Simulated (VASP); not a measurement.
# GaSb (I-4m2) in VASP: further runs, part 2 of 2

VASP 6.6.1. The steps go on from the part before.

**4. Single point, PBE**

This run uses another cell than the first one, of 25.44 Å³/atom.

Contents of INCAR:

```
SYSTEM = GaSb
  ALGO = Normal
  EDIFF = 1E-6
  ENCUT = 520
  GGA = PE
  ISIF = 2
  ISMEAR = 0
  LASPH = .TRUE.
  LCHARG = .TRUE.
  LELF = .TRUE.
  LREAL = .FALSE.
  LVHAR = .TRUE.
  LWAVE = .FALSE.
  NBANDS = 16
  NELM = 80
  PREC = Accurate
  SIGMA = 0.15
```

Contents of KPOINTS:

```
k-points
0
G
  16 16 16
  0 0 0
```

Contents of POSCAR:

```
GaSb
1.0
   -2.8950000000      2.8950000000      1.5179000000
    2.8950000000     -2.8950000000      1.5179000000
    2.8950000000      2.8950000000     -1.5179000000
Ga Sb
1 1
Direct
    0.2500000000      0.7500000000      0.5000000000
    0.0000000000      0.0000000000      0.0000000000
```

Potentials or basis: VASP PAW PBE potentials, release 64 (Ga_d, Sb).

Run with:

```sh
cat potpaw_PBE.64/Ga_d/POTCAR potpaw_PBE.64/Sb/POTCAR > POTCAR
mpirun -np 1 vasp_std > vasp.out
```

OUTCAR:

```text
SYSTEM = GaSb
   EDIFF = 1E-6
   ENCUT = 520
   GGA = PE
   ISIF = 2
   ISMEAR = 0
   LASPH = .TRUE.
   LREAL = .FALSE.
   NELM = 80
   PREC = Accurate

 ion  position               nearest neighbor table
   1  0.250  0.750  0.500-   2 2.99   2 2.99   2 2.99   2 2.99
   2  0.000  0.000  0.000-   1 2.99   1 2.99   1 2.99   1 2.99

  LATTYP: Found a body centered tetragonal cell.
 ALAT       =     5.7900000000
 C/A-ratio  =     0.5243177893

  Lattice vectors:

 A1 = (  -2.8950000000,   2.8950000000,   1.5179000000)
 A2 = (   2.8950000000,  -2.8950000000,   1.5179000000)
 A3 = (   2.8950000000,   2.8950000000,  -1.5179000000)

Analysis of symmetry for initial positions (statically):
=====================================================================
 Subroutine PRICEL returns:
 Original cell was already a primitive cell.

 Routine SETGRP: Setting up the symmetry group for a
 body centered tetragonal supercell.

 Subroutine GETGRP returns: Found  8 space group operations
 (whereof  8 operations were pure point group operations)
 out of a pool of 16 trial point group operations.

The static configuration has the point symmetry D_2d.

Analysis of symmetry for dynamics (positions and initial velocities):
=====================================================================
 Subroutine PRICEL returns:
 Original cell was already a primitive cell.

 Routine SETGRP: Setting up the symmetry group for a
 body centered tetragonal supercell.

 Subroutine GETGRP returns: Found  8 space group operations
 (whereof  8 operations were pure point group operations)
 out of a pool of 16 trial point group operations.

The dynamic configuration has the point symmetry D_2d.

 Subroutine INISYM returns: Found  8 space group operations
 (whereof  8 operations are pure point group operations),
[... 105 lines left out ...]
   TEBEG  =    0.0;   TEEND  =   0.0 temperature during run
   PSTRESS=    0.0 pullay stress
   NELECT =      18.0000    total number of electrons
   NUPDOWN=      -1.0000    fix difference up-down
   EMIN   =  10.00;   EMAX   =-10.00  energy-range for DOS
   EFERMI =   0.00;   METHOD = LEGACY
   ISMEAR =     0;   SIGMA  =   0.15  broadening in eV -4-tet -1-fermi 0-gaus
   EFERMI_NEDOS =   21; number of points for ismear=-14 and -15
   IALGO  =     38    algorithm
   IMIX   =      4    mixing-type and parameters
     AMIX     =   0.40;   BMIX     =  1.00
     AMIX_MAG =   1.60;   BMIX_MAG =  1.00
  volume/ion in A,a.u.               =      25.44       171.70
  Fermi-wavevector in a.u.,A,eV,Ry     =   1.157797  2.187918 18.238511  1.340493
  Thomas-Fermi vector in A             =   2.294405
   LORBIT       =      0    0 simple, 1 ext, 2 COOP (PROOUT), +10 PAW based schemes
   GGA     = PE    functional components
   LHFCALC =     F    Hartree Fock is set to
   AEXX    =    0.0000 exact exchange contribution
   IVDW    =     0    specifies the selected vdW correction
   LEPSILON=     F    determine dielectric tensor
   LRPA    =     F    only Hartree local field effects (RPA)
 non-spin polarized calculation
 Gauss-broadening in eV      SIGMA  =   0.15
  energy-cutoff  :      520.00
  volume of cell :       50.89
 maximum number of plane-waves:      1387
   NGX = 17   NGY = 17   NGZ = 17

 number of electron      18.0000006 magnetization

 Free energy of the ion-electron system (eV)
  ---------------------------------------------------
  ext. energy  EPLUGINS =         0.00000000
  ---------------------------------------------------
  free energy    TOTEN  =        -6.93915488 eV

  energy without entropy =       -6.92920046  energy(sigma->0) =       -6.93417767

 E-fermi :   5.9677     XC(G=0):  -9.9940

 val. band max:        5.9618164716   @ k =  -0.2500   0.2500   0.0625
 cond. band min:       5.9819077026   @ k =  -0.2500  -0.3125   0.0625
 fundamental gap:      0.0200912309
 Fermi energy:         5.9677093275

 k-point     1 :       0.0000    0.0000    0.0000
  band No.  band energies     occupation
      1      -8.9359      2.00000
      2      -8.8246      2.00000
      3      -8.8193      2.00000
      4      -8.7817      2.00000
      5      -8.7817      2.00000
      6      -5.6639      2.00000
[... 433 lines left out ...]
      3      -8.8190      2.00000
      4      -8.7817      2.00000
      5      -8.7816      2.00000
      6      -5.6353      2.00000
[... 8 lines left out ...]
     15      15.8491      0.00000
     16      16.0217      0.00000

 [... further k-points ...]
[... 5 lines left out ...]
  --------------------------------------------------------------------------------------
  -------------------------------------------------------------------------------------
  Total       -1.1264442     -1.1264442      0.2401595      0.0000000     -0.0000000      0.0000000
  in kB      -35.4666353    -35.4666353      7.5615378      0.0000000     -0.0000000      0.0000000
  external PRESSURE =     -21.1239110 kB  Pullay stress =       0.0000000 kB

 VOLUME and BASIS-vectors are now :
 -----------------------------------------------------------------------------
  energy-cutoff  :      520.00
  volume of cell :       50.89
      direct lattice vectors                 reciprocal lattice vectors
    -2.895000000  2.895000000  1.517900000     0.000000000  0.172711572  0.329402464
     2.895000000 -2.895000000  1.517900000     0.172711572  0.000000000  0.329402464
     2.895000000  2.895000000 -1.517900000     0.172711572  0.172711572  0.000000000

 POSITION                                       TOTAL-FORCE (eV/Angst)
 -----------------------------------------------------------------------------------
      2.89500     -0.00000      0.75895        -0.000000      0.000000      0.000000
      0.00000      0.00000      0.00000         0.000000     -0.000000     -0.000000
 -----------------------------------------------------------------------------------
    total drift:                                0.000000     -0.000000      0.000000

  FREE ENERGIE OF THE ION-ELECTRON SYSTEM (eV)
  ---------------------------------------------------
  free  energy   TOTEN  =        -6.9391548775 eV

  energy  without entropy=       -6.9292004575  energy(sigma->0) =       -6.93417767
```

Run time: 2.2 min. Hardware: 1 thread of Intel Xeon Platinum 8488C (Sapphire Rapids), shared host; peak memory 0.41 GiB.

Results:

```
Free energy            : -6.9392 eV
Pressure               : -2.1 GPa
Band gap on the k mesh : zero (bands 9 and 10 overlap by 3.90 eV)
```

Caveat: spin-orbit coupling is left out, which moves the levels of the heavy elements.

**5. Single point, PBE**

This run uses another cell than the first one, of 25.48 Å³/atom.

Contents of INCAR:

```
ALGO = Normal ; EDIFF = 1E-6
ENCUT = 520 ; GGA = PE
ISIF = 2 ; ISMEAR = 0
LASPH = T ; LCHARG = F
LREAL = F ; LWAVE = F
NBANDS = 16 ; NELM = 80
PREC = Accurate ; SIGMA = 0.15
```

Contents of KPOINTS:

```
k-points
0
Gamma
  16 16 16
```

Contents of POSCAR:

```
GaSb
1.0
   -2.9595500000      2.9595500000      1.4546500000
    2.9595500000     -2.9595500000      1.4546500000
    2.9595500000      2.9595500000     -1.4546500000
Ga Sb
1 1
Direct
    0.2500000000      0.7500000000      0.5000000000
    0.0000000000      0.0000000000      0.0000000000
```

Run with:

```sh
cat potpaw_PBE.64/Ga_d/POTCAR potpaw_PBE.64/Sb/POTCAR > POTCAR
mpirun -np 1 vasp_std > vasp.out
```

Wall time 3.6 min (1 thread of Intel Xeon Platinum 8488C (Sapphire Rapids), shared host); peak memory 0.43 GiB.

It converged, with:

```yaml
Free_energy: -6.8505 eV
Pressure: -1.2 GPa
Band_gap_on_the_k_mesh: zero (bands 9 and 10 overlap by 3.18 eV)
```

Stress tensor (GPa, compression positive):
```
-4.01  0.00  0.00
 0.00 -4.01  0.00
 0.00  0.00  4.32
```

Levels at points of the mesh, in eV from the Fermi level:
```
           k point  band 7  band 8  band 9  band 10  band 11  band 12
(0.00, 0.00, 0.00)   -4.51   -2.31   -2.31     3.05     5.60     5.60
(0.50, 0.00, 0.00)   -5.06   -2.56   -1.23    -0.60     2.80     2.93
(0.50, 0.50, 0.00)   -7.82   -0.82    0.65     1.20     1.24     6.80
(0.50, 0.50, 0.50)   -6.31   -4.74   -4.74     6.23     7.85     7.91
```

Caveat: the stress differs along the axes, from -4 to 4 GPa; spin-orbit coupling is left out, which moves the levels of the heavy elements.

**6. Single point, PBE**

This run uses another cell than the first one, of 25.40 Å³/atom.

Contents of INCAR:

```
PREC = Accurate
ENCUT = 520
EDIFF = 1E-6
ISMEAR = 0
SIGMA = 0.15
LREAL = False
LASPH = True
NELM = 60
ALGO = Normal
ISIF = 2
LWAVE = False
LCHARG = False
GGA = PE
NBANDS = 16
```

Contents of KPOINTS:

```
Automatic mesh
0
Gamma
  16 16 16
```

Contents of POSCAR:

```
GaSb
1.0
   -2.7659365100      2.7659365100      1.6602000000
    2.7659365100     -2.7659365100      1.6602000000
    2.7659365100      2.7659365100     -1.6602000000
Ga Sb
1 1
Direct
    0.2500000000      0.7500000000      0.5000000000
    0.0000000000      0.0000000000      0.0000000000
```

Potentials or basis: VASP PAW PBE potentials, release 64 (Ga_d, Sb).

Run with:

```sh
cat potpaw_PBE.64/Ga_d/POTCAR potpaw_PBE.64/Sb/POTCAR > POTCAR
mpirun -np 1 vasp_std > vasp.out
```

Wall time 1.8 min (1 thread of Intel Xeon Platinum 8488C (Sapphire Rapids), shared host); peak memory 0.41 GiB.

It converged, with:

- Free energy: -6.9687 eV
- Pressure: -1.9 GPa
- Band gap on the k mesh: zero (bands 9 and 10 overlap by 4.67 eV)

Stress tensor (GPa, compression positive):
```
-1.36  0.00  0.00
 0.00 -1.36  0.00
 0.00  0.00 -3.05
```

Levels at points of the mesh, in eV from the Fermi level:
| k point | band 5 | band 6 | band 7 | band 8 | band 9 | band 10 | band 11 | band 12 | band 13 | band 14 |
| --- | --- | --- | --- | --- | --- | --- | --- | --- | --- | --- |
| (0.00, 0.00, 0.00) | -14.83 | -11.57 | -2.77 | -1.61 | -1.61 | 3.66 | 4.19 | 6.68 | 6.93 | 6.93 |
| (0.50, 0.00, 0.00) | -14.81 | -8.42 | -5.49 | -2.33 | -1.53 | -1.00 | 2.45 | 3.22 | 5.01 | 8.10 |
| (0.50, 0.50, 0.00) | -14.82 | -10.13 | -7.70 | 0.14 | 1.78 | 2.27 | 2.53 | 3.99 | 5.88 | 7.69 |
| (0.50, 0.50, 0.50) | -14.80 | -9.03 | -5.67 | -4.63 | -4.63 | 2.69 | 4.21 | 10.10 | 10.10 | 11.92 |

Caveat: spin-orbit coupling is left out, which moves the levels of the heavy elements.

**7. Overview**

```csv
cell,gap on the mesh (eV),pressure (GPa)
"a = 4.304 Å, angles 97.8, 97.8, 136.9°, 2 atoms",none,-2.2
"a = 4.373 Å, angles 96.8, 96.8, 139.8°, 2 atoms",none,-1.8
"a = 4.366 Å, angles 96.9, 96.9, 139.3°, 2 atoms",none,-2.1
"a = 4.431 Å, angles 96.2, 96.2, 141.7°, 2 atoms",none,-1.2
"a = 4.249 Å, angles 98.8, 98.8, 134.0°, 2 atoms",none,-1.9
```

Alike in all rows: task single point; level PBE; potentials or basis VASP PAW PBE potentials, release 64 (Ga_d, Sb); no spin polarisation; k mesh 16 × 16 × 16; cutoff (eV) 520; smearing gaussian 0.15 eV.

Caveats: spin-orbit coupling is left out, which moves the levels of the heavy elements; the stress differs along the axes, from -4 to 2 GPa (at least some runs); the stress differs along the axes, from -4 to 4 GPa (at least some runs).

Total energies depend on the potentials used, so only differences within one code and one set of settings carry meaning.

The gap in the log of VASP goes by the Fermi energy; the results here count the filled bands.